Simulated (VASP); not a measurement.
# Zn12H (a cell with a defect) in VASP: further runs, part 2 of 2

VASP 6.6.1. The steps go on from the part before.

**4. Single point, PBEsol**

INCAR reads:

```
SYSTEM = Zn12H
  PREC = Accurate
  ENCUT = 400
  EDIFF = 1E-6
  ISMEAR = -1
  SIGMA = 0.05
  LREAL = .FALSE.
  LASPH = .TRUE.
  NELM = 120
  ALGO = Normal
  ISIF = 2
  LWAVE = .FALSE.
  LCHARG = .FALSE.
  GGA = PS
  NBANDS = 84
  GGA_COMPAT = .FALSE.
```

KPOINTS reads:

```
Automatic mesh
0
G
  2 2 2
  0 0 0
```

POSCAR reads:

```
Zn12H
1.0
    5.3200000000      0.0000000000      0.0000000000
   -3.9900000000      6.9108830000      0.0000000000
    0.0000000000      0.0000000000      4.9369600000
Zn H
12 1
Direct
    0.0458208674      0.0292147906     -0.1329968240
    0.1776162500      0.1795284336      0.3484735546
   -0.0016964362      0.3732518696      0.0581734509
    0.1494650268      0.5368054994      0.5608309567
    0.0368290535      0.7086793395     -0.0331175460
    0.0963166601      0.8392994065      0.4423572401
    0.5499729641     -0.0122415616      0.1717453656
    0.7412112282      0.2258756226      0.6190651737
    0.5421298703      0.3648448397     -0.0582139616
    0.6734517529      0.5178354199      0.4634228351
    0.5079676959      0.6982175794     -0.0088110902
    0.6918573660      0.8600203476      0.5549771519
    0.4987305693     -0.0037477121      0.6082082901
```

Potentials or basis: VASP PAW PBE potentials, release 64 (Zn, H).

On the command line:

```
> cat potpaw_PBE.64/Zn/POTCAR potpaw_PBE.64/H/POTCAR > POTCAR
> mpirun -np 1 vasp_std > vasp.out
```

OUTCAR:

```text
SYSTEM = Zn12H
   PREC = Accurate
   ENCUT = 400
   EDIFF = 1E-6
   ISMEAR = -1
   LREAL = .FALSE.
   LASPH = .TRUE.
   NELM = 120
   ISIF = 2
   GGA = PS

 ion  position               nearest neighbor table
   1  0.046  0.029  0.867-  12 2.28   5 2.58   2 2.60   6 2.68   9 2.69   2 2.76  11 2.83   7 2.91
                             8 3.02   3 3.03
   2  0.178  0.180  0.348-   6 2.57   1 2.60   3 2.61   9 2.67  10 2.73  12 2.76   1 2.76   8 2.86
                             7 3.02
   3  0.998  0.373  0.058-   9 2.46   8 2.52   2 2.61   5 2.62  11 2.67   4 2.71   4 2.73   7 2.85
                             9 2.98   1 3.03
   4  0.149  0.537  0.561-   8 2.36  10 2.51   6 2.63   5 2.66   3 2.71  11 2.71   3 2.73  12 2.75
                            10 2.91
   5  0.037  0.709  0.967-   6 2.52  11 2.55   1 2.58   3 2.62   4 2.66   9 2.69   7 2.71   6 2.75
                            11 2.78  10 3.02
   6  0.096  0.839  0.442-  12 2.31  10 2.43   7 2.48   5 2.52   2 2.57   4 2.63   1 2.68   5 2.75

[... 905 lines left out ...]
     83       8.5366      0.00000
     84       8.6855      0.00000

------------------------ aborting loop because EDIFF is reached ----------------------------------------

  FORCE on cell =-STRESS in cart. coord.  units (eV):
  Direction    XX          YY          ZZ          XY          YZ          ZX
  --------------------------------------------------------------------------------------
  -------------------------------------------------------------------------------------
  Total        2.6018242     -1.8014961     10.9274595      1.8732170      1.6896797      1.5977424
  in kB       22.9659150    -15.9015383     96.4550579     16.5346074     14.9145509     14.1030343
  external PRESSURE =      34.5064782 kB  Pullay stress =       0.0000000 kB

 VOLUME and BASIS-vectors are now :
 -----------------------------------------------------------------------------
  energy-cutoff  :      400.00
  volume of cell :      181.51
      direct lattice vectors                 reciprocal lattice vectors
     5.320000000  0.000000000  0.000000000     0.187969925  0.108524482  0.000000000
    -3.990000000  6.910883000  0.000000000     0.000000000  0.144699310  0.000000000
     0.000000000  0.000000000  4.936960000     0.000000000  0.000000000  0.202553798

 POSITION                                       TOTAL-FORCE (eV/Angst)
 -----------------------------------------------------------------------------------
      0.12720      0.20190      4.28036         0.617262      0.969507      1.219434
      0.22860      1.24070      1.72040        -0.061675      0.497289      0.186260
      3.82170      2.57950      0.28720         0.609413     -0.085668      0.598318
     -1.34670      3.70980      2.76880         1.055603      0.534133     -0.352942
     -2.63170      4.89760      4.77346        -0.293516     -0.307018      0.051970
     -2.83640      5.80030      2.18390         1.042385      0.224738      0.154105
     -1.01530      6.82628      0.84790        -0.286829      1.186698     -1.066655
      3.04200      1.56100      3.05630         0.066437     -0.187786     -0.470595
      1.42840      2.52140      4.64956        -0.993074      0.071157      0.606177
      1.51660      3.57870      2.28790        -0.679491     -0.546300     -0.571225
     -0.08350      4.82530      4.89346         0.612758     -0.998602      0.440192
      0.24920      5.94350      2.73990        -1.329475     -0.787260     -0.689087
     -1.32180      6.88498      3.00270        -0.359798     -0.570888     -0.105954
 -----------------------------------------------------------------------------------
    total drift:                               -0.002043     -0.000339      0.001922

  FREE ENERGIE OF THE ION-ELECTRON SYSTEM (eV)
  ---------------------------------------------------
  free  energy   TOTEN  =       -20.0894449049 eV

  energy  without entropy=      -20.0621229476  energy(sigma->0) =      -20.07578393
```

stdout:

```text
POSCAR found type information on POSCAR ZnH
 POSCAR found :  2 types and      13 ions
 scaLAPACK will be used
 -----------------------------------------------------------------------------
|                                                                             |
|                                                                             |
|     You enforced a specific xc type in the INCAR file but a different       |
|     I HOPE YOU KNOW WHAT YOU ARE DOING!                                     |
|                                                                             |
 -----------------------------------------------------------------------------

 LDA part: xc-table for (Slater+PW92), standard interpolation
 POSCAR, INCAR and KPOINTS ok, starting setup
 FFT: planning ... GRIDC
 FFT: planning ... GRID_SOFT
 FFT: planning ... GRID
 WAVECAR not read
 entering main loop
```

Wall time 2.4 min (1 thread of Intel Xeon (Emerald Rapids), shared host); peak memory 0.26 GiB.

Results:

| Quantity | Value |
| --- | --- |
| Free energy | -20.0894 eV |
| Pressure | 3.5 GPa |
| Largest force | 1.692 eV/Å |
| Band gap on the k mesh | zero (an odd number of electrons rules out a gap without spin polarisation) |

Forces on the atoms (eV/Å):
```
Zn   0.617  0.970  1.219
Zn  -0.062  0.497  0.186
Zn   0.609 -0.086  0.598
Zn   1.056  0.534 -0.353
Zn  -0.294 -0.307  0.052
Zn   1.042  0.225  0.154
Zn  -0.287  1.187 -1.067
Zn   0.066 -0.188 -0.471
Zn  -0.993  0.071  0.606
Zn  -0.679 -0.546 -0.571
Zn   0.613 -0.999  0.440
Zn  -1.329 -0.787 -0.689
H   -0.360 -0.571 -0.106
```

Levels at points of the mesh, in eV from the Fermi level:
```
           k point  band 68  band 69  band 70  band 71  band 72  band 73  band 74  band 75  band 76  band 77
(0.00, 0.00, 0.00)    -2.82    -2.16    -0.88    -0.36    -0.21     0.44     0.56     0.84     1.79     1.95
(0.50, 0.00, 0.00)    -1.83    -1.54    -1.32    -1.03    -0.78    -0.45    -0.04     0.12     0.54     2.18
(0.00, 0.50, 0.00)    -2.48    -2.23    -2.18    -2.02    -1.75     0.17     0.79     1.86     2.01     2.33
(0.50, 0.50, 0.00)    -2.26    -2.02    -1.50    -0.33     0.18     0.61     0.77     1.41     1.90     2.25
(0.00, 0.00, 0.50)    -2.45    -2.37    -2.12    -1.68    -1.31    -0.30     0.07     1.97     2.06     2.36
(0.50, 0.00, 0.50)    -5.05    -1.73    -1.02    -0.43    -0.33     1.25     1.59     2.29     2.56     3.34
(0.00, 0.50, 0.50)    -2.34    -2.13    -1.49    -1.43    -1.11    -0.37    -0.14     0.20     0.22     1.86
(0.50, 0.50, 0.50)    -4.03    -3.16    -2.68    -2.44    -2.32     2.71     3.52     4.12     4.22     4.46
```

Caveat: the k points lie up to 0.64 Å⁻¹ apart, too coarse for converged energies and pressures of a metal; the atoms stand as in a frame of molecular dynamics; the PAW data sets were made with another functional, which shifts forces and pressure a little.

**5. Overview**

| cell | gap on the mesh (eV) | pressure (GPa) | largest force (eV/Å) |
| --- | --- | --- | --- |
| as given, atomic positions A | none | 2.1 | 1.34 |
| as given, atomic positions B | none | 3.1 | 1.99 |
| as given, atomic positions C | none | 3.5 | 1.69 |

Alike in all rows: task single point; level PBEsol; potentials or basis VASP PAW PBE potentials, release 64 (Zn, H); no spin polarisation; k mesh 2 × 2 × 2; cutoff (eV) 400; smearing fermi-dirac 0.05 eV.

Caveats: all runs use coarse meshes; the atoms stand as in a frame of molecular dynamics; the PAW data sets were made with another functional, which shifts forces and pressure a little.

Total energies depend on the potentials used, so only differences within one code and one set of settings carry meaning.
